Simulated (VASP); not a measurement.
## ClH: single point with r2SCAN

The system is ClH, in a box.

```
CELL_PARAMETERS angstrom
11.72974 0.00000 0.00000
0.00000 12.22974 0.00000
0.00000 0.00000 12.72974
ATOMIC_POSITIONS crystal
Cl 0.51690 0.55795 0.49393
H 0.49334 0.45579 0.50607
```

```
Program                : VASP 6.6.1
Task                   : single point
Functional             : r2SCAN
Potentials or basis    : VASP PAW PBE potentials, release 64 (Cl, H)
Cutoff                 : 440 eV
k mesh                 : 1 × 1 × 1
Occupations            : gaussian, width 0.005 eV
Spin                   : no spin polarisation
Dipole correction      : no
Further INCAR settings : ALGO = Normal; EDIFF = 1e-06; NBANDS = 11
```

```json
{
 "Largest force": "0.382 eV/Å",
 "Gap between the frontier levels": "7.75 eV"
}
```

Forces on the atoms (eV/Å):
```
Cl  -0.081 -0.370  0.046
H    0.081  0.370 -0.046
```

Levels at points of the mesh, in eV from the valence-band top:
```tsv
k point	band 2	band 3	band 4	band 5	band 6	band 7
(0.00, 0.00, 0.00)	-3.82	0.00	0.00	7.75	8.50	9.23
```

Wall time 4 min on 1 thread of Intel Xeon 8481C, with other jobs on the host, peak memory 1.2 GiB.

Caveat: the PAW data sets were made with another functional, which shifts forces and pressure a little.
